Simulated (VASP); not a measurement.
## Ge: vibrations by perturbation theory with LDA

The system is Ge.

```
Ge
1.0
     0.00000    2.82956    2.81729
     2.82956    0.00000    2.81729
     2.82956    2.82956    0.00000
Ge
2
Cartesian
  0.0000 0.0000 0.0000
  1.4148 1.4148 1.4086
```

```yaml
Program: VASP 6.6.1
Task: vibrations by perturbation theory
Functional: LDA
Potentials_or_basis: VASP PAW LDA potentials, release 64 (Ge_d)
Cutoff: 520 eV
k_mesh: 12 × 12 × 12
Occupations: gaussian, width 0.05 eV
Spin: no spin polarisation
Dipole_correction: no
Further_INCAR_settings: ALGO = Normal; EDIFF = 1e-08; NBANDS = 21; IBRION = 8; NSW = 1
```

- Highest phonon frequency at Γ: 285 cm⁻¹

Phonon frequencies in cm⁻¹ (negative: imaginary):
```
              q point        frequencies
(0.000, 0.000, 0.000)  0 0 0 285 285 285
```

Wall time 21 min on 1 thread of Intel(R) Xeon(R) Platinum 8375C CPU @ 2.90GHz (Ice Lake), on a shared host, peak memory 0.83 GiB.
